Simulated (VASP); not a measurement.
# Rb3Zn2 (Pm-3m) in VASP: relaxation of cell and atoms with PBE

Aim: the relaxation of cell and atoms of Rb3Zn2 with PBE.

Everything below comes from runs of VASP 6.6.1. Logs are shortened: lines on timing, memory, paths and dates and some standing lists are left out, and cuts for length are marked.

## 1. The cell of the first run

The structure is cubic, space group Pm-3m (No. 221). The conventional cell has a = 5.359 Å, b = 5.359 Å, c = 5.359 Å, α = 90.00°, β = 90.00°, γ = 90.00°. Rb (site symmetry 4/mmm) has 2 Zn at 2.68 Å within 3.5 Å. Zn (site symmetry m-3m) has 12 Rb at 3.79 Å and 8 Zn at 4.64 Å within 5.0 Å. Zn (site symmetry m-3m) has 6 Rb at 2.68 Å within 3.5 Å.

The cell was generated, and may not be a known phase.

## 2. Relaxation of cell and atoms, PBE

INCAR

```
PREC = Accurate
ENCUT = 500
EDIFF = 1E-7
ISMEAR = 0
SIGMA = 0.2
LREAL = F
LASPH = T
NELM = 120
ALGO = Normal
ISIF = 3
LWAVE = F
LCHARG = F
GGA = PE
IBRION = 2
NSW = 36
EDIFFG = -0.08
GGA_COMPAT = F
NELMIN = 4
```

KPOINTS

```
Automatic mesh
0
Gamma
  3 3 3
```

POSCAR

```
Rb3Zn2
1.0
    5.3588404600      0.0000000000      0.0000000000
    0.0000000000      5.3588404600      0.0000000000
    0.0000000000      0.0000000000      5.3588404600
Rb Zn
3 2
Direct
    0.5000000000      0.0000000000      0.0000000000
    0.0000000000      0.5000000000      0.0000000000
    0.0000000000      0.0000000000      0.5000000000
    0.5000000000      0.5000000000      0.5000000000
    0.0000000000      0.0000000000      0.0000000000
```

Potentials or basis: VASP PAW PBE potentials, release 64 (Rb_sv, Zn).

Launch:

```console
$ cat potpaw_PBE.64/Rb_sv/POTCAR potpaw_PBE.64/Zn/POTCAR > POTCAR
$ mpirun -np 1 vasp_std > vasp.out
```

OUTCAR:

```text
PREC = Accurate
   ENCUT = 500
   EDIFF = 1E-7
   ISMEAR = 0
   LREAL = F
   LASPH = T
   NELM = 120
   ISIF = 3
   GGA = PE
   IBRION = 2
   NSW = 36
   EDIFFG = -0.08
   NELMIN = 4

 ion  position               nearest neighbor table
   1  0.500  0.000  0.000-   5 2.68   5 2.68   4 3.79   2 3.79   3 3.79   4 3.79   2 3.79   4 3.79
                             4 3.79   2 3.79   3 3.79   3 3.79   3 3.79   2 3.79
   2  0.000  0.500  0.000-   5 2.68   5 2.68   4 3.79   1 3.79   3 3.79   4 3.79   1 3.79   3 3.79
                             3 3.79   3 3.79   1 3.79   4 3.79   4 3.79   1 3.79
   3  0.000  0.000  0.500-   5 2.68   5 2.68   4 3.79   1 3.79   1 3.79   2 3.79   2 3.79   2 3.79
                             4 3.79   2 3.79   1 3.79   4 3.79   1 3.79   4 3.79
   4  0.500  0.500  0.500-   1 3.79   2 3.79   3 3.79   1 3.79   2 3.79   1 3.79   3 3.79   1 3.79
                             2 3.79   3 3.79   2 3.79   3 3.79
   5  0.000  0.000  0.000-   1 2.68   2 2.68   3 2.68   3 2.68   2 2.68   1 2.68

  LATTYP: Found a simple cubic cell.
 ALAT       =     5.3588404600

  Lattice vectors:

 A1 = (   5.3588404600,   0.0000000000,   0.0000000000)
 A2 = (   0.0000000000,   5.3588404600,   0.0000000000)
 A3 = (   0.0000000000,   0.0000000000,   5.3588404600)

Analysis of symmetry for initial positions (statically):
=====================================================================
 Subroutine PRICEL returns:
 Original cell was already a primitive cell.

 Routine SETGRP: Setting up the symmetry group for a
 simple cubic supercell.

 Subroutine GETGRP returns: Found 48 space group operations
 (whereof 48 operations were pure point group operations)
 out of a pool of 48 trial point group operations.

The static configuration has the point symmetry O_h .

Analysis of symmetry for dynamics (positions and initial velocities):
=====================================================================
 Subroutine PRICEL returns:
 Original cell was already a primitive cell.

 Routine SETGRP: Setting up the symmetry group for a
 simple cubic supercell.

 Subroutine GETGRP returns: Found 48 space group operations
 (whereof 48 operations were pure point group operations)
 out of a pool of 48 trial point group operations.

The dynamic configuration has the point symmetry O_h .

 Subroutine INISYM returns: Found 48 space group operations
 (whereof 48 operations are pure point group operations),
 and found     1 'primitive' translations

----------------------------------------------------------------------------------------

                                     Primitive cell

  volume of cell :     153.8907

  direct lattice vectors                    reciprocal lattice vectors
     5.358840460  0.000000000  0.000000000     0.186607533  0.000000000  0.000000000
     0.000000000  5.358840460  0.000000000     0.000000000  0.186607533  0.000000000
     0.000000000  0.000000000  5.358840460     0.000000000  0.000000000  0.186607533

  length of vectors
     5.358840460  5.358840460  5.358840460     0.186607533  0.186607533  0.186607533

  position of ions in fractional coordinates (direct lattice)
     0.500000000  0.000000000  0.000000000
     0.000000000  0.500000000  0.000000000
     0.000000000  0.000000000  0.500000000
     0.500000000  0.500000000  0.500000000
     0.000000000  0.000000000  0.000000000

  ion indices of the primitive-cell ions
   primitive index   ion index
                 1           1
                 2           2
                 3           3
                 4           4
                 5           5

----------------------------------------------------------------------------------------

 KPOINTS: Automatic mesh

Automatic generation of k-mesh.
 Grid dimensions read from file:
 generate k-points for:    3    3    3

 Generating k-lattice:

  Cartesian coordinates                     Fractional coordinates (reciprocal lattice)
     0.062202511  0.000000000  0.000000000     0.333333333  0.000000000  0.000000000
     0.000000000  0.062202511  0.000000000     0.000000000  0.333333333  0.000000000
     0.000000000  0.000000000  0.062202511     0.000000000  0.000000000  0.333333333

  Length of vectors
     0.062202511  0.062202511  0.062202511

  Shift w.r.t. Gamma in fractional coordinates (k-lattice)
     0.000000000  0.000000000  0.000000000

 Subroutine IBZKPT returns following result:
 ===========================================

 Found      4 irreducible k-points:

 Following reciprocal coordinates:
            Coordinates               Weight
  0.000000  0.000000  0.000000      1.000000
  0.333333  0.000000  0.000000      6.000000
  0.333333  0.333333  0.000000     12.000000
  0.333333  0.333333  0.333333      8.000000
   k-points           NKPTS =      4   k-points in BZ     NKDIM =      4   number of bands    NBANDS=     30
   number of dos      NEDOS =    301   number of ions     NIONS =      5
   total plane-waves  NPLWV =  64000
   dimension x,y,z NGX =    40 NGY =   40 NGZ =   40
   dimension x,y,z NGXF=    80 NGYF=   80 NGZF=   80
   ions per type =               3   2
   NGX,Y,Z   is equivalent  to a cutoff of  12.41, 12.41, 12.41 a.u.
   NGXF,Y,Z  is equivalent  to a cutoff of  24.82, 24.82, 24.82 a.u.
 SYSTEM =  unknown system
   PREC   = accura    normal or accurate (medium, high low for compatibility)
   ISTART =      0    job   : 0-new  1-cont  2-samecut
   ICHARG =      2    charge: 1-file 2-atom 10-const
   ISPIN  =      1    spin polarized calculation?
   LNONCOLLINEAR =      F non collinear calculations
   LSORBIT =      F    spin-orbit coupling
   LASPH  =      T    aspherical Exc in radial PAW
   ENCUT  =  500.0 eV  36.75 Ry    6.06 a.u.   9.77  9.77  9.77*2*pi/ulx,y,z
   NELM   =    120;   NELMIN=  4; NELMDL= -5     # of ELM steps
   EDIFF  = 0.1E-06   stopping-criterion for ELM
   LREAL  =      F    real-space projection
   EDIFFG = -.8E-01   stopping-criterion for IOM
   NSW    =     36    number of steps for IOM
   IBRION =      2    ionic relax: 0-MD 1-quasi-New 2-CG
   NFREE  =      1    steps in history (QN), initial steepest desc. (CG)
   ISIF   =      3    stress and relaxation
   ISYM   =      2    0-nonsym 1-usesym 2-fastsym
   POTIM  = 0.5000    time-step for ionic-motion
   TEBEG  =    0.0;   TEEND  =   0.0 temperature during run
   PSTRESS=    0.0 pullay stress
   NELECT =      51.0000    total number of electrons
   NUPDOWN=      -1.0000    fix difference up-down
   EMIN   =  10.00;   EMAX   =-10.00  energy-range for DOS
   EFERMI =   0.00;   METHOD = LEGACY
   ISMEAR =     0;   SIGMA  =   0.20  broadening in eV -4-tet -1-fermi 0-gaus
   EFERMI_NEDOS =   21; number of points for ismear=-14 and -15
   IALGO  =     38    algorithm
   IMIX   =      4    mixing-type and parameters
     AMIX     =   0.40;   BMIX     =  1.00
     AMIX_MAG =   1.60;   BMIX_MAG =  1.00
  volume/ion in A,a.u.               =      30.78       207.70
  Fermi-wavevector in a.u.,A,eV,Ry     =   1.132906  2.140883 17.462766  1.283477
  Thomas-Fermi vector in A             =   2.269608
   LORBIT       =      0    0 simple, 1 ext, 2 COOP (PROOUT), +10 PAW based schemes
   GGA     = PE    functional components
   LHFCALC =     F    Hartree Fock is set to
   AEXX    =    0.0000 exact exchange contribution
   IVDW    =     0    specifies the selected vdW correction
   LEPSILON=     F    determine dielectric tensor
   LRPA    =     F    only Hartree local field effects (RPA)
 conjugate gradient relaxation of ions
 non-spin polarized calculation
 Gauss-broadening in eV      SIGMA  =   0.20
  energy-cutoff  :      500.00
  volume of cell :      153.89
 maximum number of plane-waves:      3924
 NGX is ok and might be reduce to    40

--------------------------------------- Ionic step        1  -------------------------------------------

 number of electron      51.0000070 magnetization

 Free energy of the ion-electron system (eV)
  ---------------------------------------------------
  ext. energy  EPLUGINS =         0.00000000
  ---------------------------------------------------
  free energy    TOTEN  =         0.50203394 eV

  energy without entropy =        0.66243626  energy(sigma->0) =        0.58223510

------------------------ aborting loop because EDIFF is reached ----------------------------------------

  FORCE on cell =-STRESS in cart. coord.  units (eV):
  Direction    XX          YY          ZZ          XY          YZ          ZX
  --------------------------------------------------------------------------------------
  -------------------------------------------------------------------------------------
  Total       13.2452856     13.2452856     13.2452856      0.0000000      0.0000000     -0.0000000
  in kB      137.8984634    137.8984634    137.8984634      0.0000000      0.0000000     -0.0000000
  external PRESSURE =     137.8984634 kB  Pullay stress =       0.0000000 kB
[... 63 lines left out ...]
  energy  without entropy=       -2.4466805248  energy(sigma->0) =       -2.52570021

--------------------------------------- Ionic step        3  -------------------------------------------

 number of electron      50.9999811 magnetization

 E-fermi :   0.2015     XC(G=0):  -6.5563

 val. band max:        0.1464795947   @ k =   0.3333   0.3333   0.3333
 cond. band min:       0.2402754258   @ k =   0.3333   0.0000   0.0000
 fundamental gap:      0.0937958311
 Fermi energy:         0.2014926660

 k-point     1 :       0.0000    0.0000    0.0000
  band No.  band energies     occupation
      1     -28.0224      2.00000
      2     -28.0042      2.00000
      3     -28.0042      2.00000
      4     -12.2670      2.00000
      5     -12.2670      2.00000
      6     -12.2670      2.00000
[... 196 lines left out ...]
  energy  without entropy=       -3.2150763867  energy(sigma->0) =       -3.28796828

--------------------------------------- Ionic step        5  -------------------------------------------

 number of electron      50.9999963 magnetization

 Free energy of the ion-electron system (eV)
  ---------------------------------------------------
  ext. energy  EPLUGINS =         0.00000000
  ---------------------------------------------------
  free energy    TOTEN  =        -3.42599194 eV

  energy without entropy =       -3.28314129  energy(sigma->0) =       -3.35456662

 E-fermi :  -0.2796     XC(G=0):  -5.8808

 val. band max:       -0.3255042544   @ k =   0.3333   0.3333   0.3333
 cond. band min:      -0.2058311507   @ k =   0.3333   0.0000   0.0000
 fundamental gap:      0.1196731037
 Fermi energy:        -0.2796459882

 k-point     1 :       0.0000    0.0000    0.0000
  band No.  band energies     occupation
      1     -28.7081      2.00000
      2     -28.7019      2.00000
      3     -28.7019      2.00000
      4     -12.8582      2.00000
      5     -12.8582      2.00000
      6     -12.8582      2.00000
[... 153 lines left out ...]
  FREE ENERGIE OF THE ION-ELECTRON SYSTEM (eV)
  ---------------------------------------------------
  free  energy   TOTEN  =        -3.4259919425 eV

  energy  without entropy=       -3.2831412876  energy(sigma->0) =       -3.35456662

 reached required accuracy - stopping structural energy minimisation
```

It took 2.9 min on 1 thread of Intel Xeon 8481C, shared host; peak memory 0.24 GiB.

Results:

| Item | Value |
| --- | --- |
| Free energy | -3.4260 eV |
| Relaxed volume | 66.50 Å³/atom |
| Relaxed cell | a = 6.928 Å, b = 6.928 Å, c = 6.928 Å, α = 90.00°, β = 90.00°, γ = 90.00° |
| Space group after relaxing (to 0.1 Å) | Pm-3m (No. 221) |
| Energy gained by relaxing | 785.6 meV/atom |
| Ionic steps | 5 |
| Pressure after relaxing | 0.0 GPa |
| Band gap on the k mesh | zero (an odd number of electrons rules out a gap without spin polarisation) |

The path:
| step | energy change (eV) | largest force (eV/Å) | pressure (GPa) | volume (Å³) |
| --- | --- | --- | --- | --- |
| 1 | 0.0000 | 0.0000 | 13.79 | 153.89 |
| 2 | -3.1068 | 0.0000 | 3.45 | 220.75 |
| 3 | -3.7183 | 0.0000 | 1.25 | 265.39 |
| 4 | -3.8629 | 0.0000 | -0.47 | 371.93 |
| 5 | -3.9280 | 0.0000 | -0.05 | 332.49 |

Final structure:
```xyz
5
Lattice="6.9277 0.0000 0.0000 0.0000 6.9277 0.0000 0.0000 0.0000 6.9277" Properties=species:S:1:pos:R:3 pbc="T T T"
Rb    3.4639    0.0000    0.0000
Rb    0.0000    3.4639    0.0000
Rb    0.0000    0.0000    3.4639
Zn    3.4639    3.4639    3.4639
Zn    0.0000    0.0000    0.0000
```

Levels at points of the mesh, in eV from the Fermi level:
```csv
k point,band 22,band 23,band 24,band 25,band 26,band 27,band 28,band 29
"(0.00, 0.00, 0.00)",-7.02,-4.09,-3.17,0.85,0.85,0.85,1.12,1.59
```

Caveat: the k points lie up to 0.30 Å⁻¹ apart in the final cell, too coarse for converged energies and pressures of a metal; the volume moved by over 15 % at a fixed basis, so the end points are rough.

The gap in the log of VASP goes by the Fermi energy; the results here count the filled bands.